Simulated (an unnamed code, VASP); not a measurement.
# Two plane-wave programs on BaTiO3

```xyz
5
Lattice="3.9699 0.0000 0.0000 0.0000 3.9699 0.0000 0.0000 0.0000 3.8905" Properties=species:S:1:pos:R:3 pbc="T T T"
Ba    1.9849    1.9849    1.9452
Ti    0.0000    0.0000    0.0000
O     1.9849    0.0000    0.0000
O     0.0000    1.9849    0.0000
O     0.0000    0.0000    1.9452
```

Change from the starting cell: strain along c alone, the other axes held, atoms relaxed: -2.0 %.

Alike in both runs: task single point; functional PBEsol; k mesh 8 × 8 × 8; occupations gaussian, width 0.02 eV; no spin polarisation.

```csv
,VASP,unnamed code
version,VASP 6.6.1,unnamed code
potentials or method,"VASP PAW PBE potentials, release 64 (Ba_sv, Ti_sv, O)","scalar-relativistic, plane waves, PAW"
plane-wave cutoff (eV),520,420
valence electrons in the cell,40,40
```

|  | VASP | unnamed code | unnamed code less VASP |
| --- | --- | --- | --- |
| gap on the k mesh at the Fermi level (eV) | 1.73 | 1.81 | +0.076 |
| least direct gap on the mesh (eV) | 1.83 | 1.86 | +0.032 |
| pressure (GPa) | 6.1 | 3.9 | -2.16 |
| traceless stress, the component that is largest in VASP (GPa) | 3.25 | 3.16 | -0.091 |

VASP's potentials were made for PBE, not for PBEsol.

Spin-orbit coupling is off throughout.

How long it took:

- unnamed code: 5.5 s of wall time on 1 thread of an Intel Xeon Platinum 8488C (Sapphire Rapids), started by `dft run input.yaml --threads 1 --pin off --max-ram 2560MiB --backend cpu --events-out ev --progress --plain --runs-dir out`.

Each time is that of a single run on a shared host, so it is rough. A time includes anything else that the run computed. The unnamed code was a development build.
